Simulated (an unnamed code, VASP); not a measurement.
Two plane-wave programs on BeBr2

The input INCAR:

```
SYSTEM = BeBr2
PREC = Accurate
ENCUT = 520
EDIFF = 1E-6
ISMEAR = -1
SIGMA = 0.02
LREAL = .False.
LASPH = .True.
NELM = 100
ALGO = Normal
ISIF = 2
LWAVE = .False.
LCHARG = .True.
GGA = PE
LELF = .True.
LVHAR = .True.
NBANDS = 15
```

File KPOINTS:

```
regular mesh
0
Gamma
  8 8 8
  0 0 0
```

The input POSCAR:

```
BeBr2
1.0
    0.0000000000      3.2382838736      3.0504634090
    3.2382838736      0.0000000000      3.0504634090
    3.2382838736      3.2382838736      0.0000000000
Be Br
1 2
Direct
    0.0000000000      0.0000000000      0.0000000000
    0.2500000000      0.2500000000      0.2500000000
    0.7500000000      0.7500000000      0.7500000000
```

Input for the unnamed code:

```yaml
crystal:
  lattice:
    - [0.0, 3.2382838736, 3.050463409]
    - [3.2382838736, 0.0, 3.050463409]
    - [3.2382838736, 3.2382838736, 0.0]
  atoms:
    - { symbol: Be, position: [0.0, 0.0, 0.0] }
    - { symbol: Br, position: [0.25, 0.25, 0.25] }
    - { symbol: Br, position: [0.75, 0.75, 0.75] }
kpoints:
  mp_grid: { grid: [8, 8, 8] }
  band_path:
    path:
      - [0.0, 0.0, 0.0]
      - [0.5, 0.0, 0.5]
      - [0.625, 0.25, 0.625]
      - [0.375, 0.375, 0.75]
      - [0.5, 0.5, 0.5]
      - [0.5, 0.25, 0.75]
      - [0.5, 0.5, 0.0]
    npoints: 1
hamiltonian:
  xc: pbe
scf:
  occupations: { method: fermi_dirac, width: 0.02 }
  n_extra_bands: 4
output:
  forces: true
  stress: true
  eigenvalues: true
```

Change from the starting cell: uniaxial z strain -5.8%.

Alike in both runs: task single point; functional PBE; k mesh 8 × 8 × 8; occupations fermi-dirac, width 0.02 eV; no spin polarisation.

|  | VASP | unnamed code |
| --- | --- | --- |
| version | VASP 6.6.1 | unnamed code |
| potentials or method | VASP PAW PBE potentials, release 64 (Be, Br) | plane waves, PAW |
| plane-wave cutoff (eV) | 520 | 420 |
| valence electrons in the cell | 16 | 16 |

The unnamed code gave:

| Quantity | Value |
| --- | --- |
| pressure (GPa) | 4.0 |
| traceless stress, the component that is largest in VASP (GPa) | 8.74 |

Task: Estimate VASP's values.

Result: Pressure (GPa): 3.9; traceless stress, the component that is largest in VASP (GPa): 8.75.

With one functional, cell and mesh, what is left measures potentials, basis and numerics.

Cost of the runs:

- unnamed code: 2.4 s of wall time on 4 threads (processor not recorded), started by `dft run input.yaml --threads 4 --pin off --max-ram 3686MiB --backend cpu --events-out ev --progress --plain --runs-dir out`.

Each time is that of a single run on a shared host, so it is rough. A run may also have computed things that aren't shown. The unnamed code was a development build.
